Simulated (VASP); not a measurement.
Runs of VASP 6.6.1 on SrTiO3. The structure is that of space group Pm-3m (No. 221), or close to it. The cells are those of the table. 

| task | level | spin | cell | k mesh | grid for exact exchange (PRECFOCK) | share of exact exchange | screening parameter | gap on the mesh (eV) | pressure (GPa) |
| --- | --- | --- | --- | --- | --- | --- | --- | --- | --- |
| single point | r2SCAN | non-collinear, zero start, SOC | a = 3.907, b = 3.907, c = 3.868 Å, 5 atoms | 6 × 6 × 6 | - | - | - | - | 2.9 |
| dielectric tensor | r2SCAN | off | a = 3.907, b = 3.907, c = 3.790 Å, 5 atoms | 6 × 6 × 6 | - | - | - | (b) | - |
| single point | HSE06 | off | a = 3.907, b = 3.907, c = 3.790 Å, 5 atoms | 4 × 4 × 4 | Fast | 0.25 | 0.2079 1/Å | 3.31 | 5.3 |
| single point | HSE06 | off | a = 3.907, b = 3.907, c = 4.063 Å, 5 atoms | 4 × 4 × 4 | Fast | 0.25 | 0.2079 1/Å | (a) | -7.5 |

Alike in all rows: potentials or basis VASP PAW PBE potentials, release 64 (Sr_sv, Ti_sv, O); cutoff (eV) 520; smearing gaussian 0.01 eV.

Question: Fill in the values left out.

Answer: (a) 3.13; (b) 2.28.

Caveats: the PAW data sets were made with another functional, which shifts forces and pressure a little; the stress differs along the axes, from 2 to 11 GPa (at least some runs); the stress differs along the axes, from -12 to -5 GPa (at least some runs).

A k mesh can miss the band edges, and rows without SOC leave out spin-orbit coupling on Sr.

Time and hardware: 4 timed runs behind this (inputs of 5 atoms) took 18 to 82 min of wall time each, on 1 to 4 MPI ranks of Intel Xeon 8259CL or virtual AMD Turin. Among them: HSE06 single point (2 runs), 18 to 24 min each on 4 MPI ranks; r2SCAN single point with spin-orbit coupling, 46 min on one MPI rank. Launch command of the longest: `mpirun -np 1 vasp_std > vasp.out`. This isn't a like-for-like benchmark. The hosts were shared with other jobs, which can slow a run.
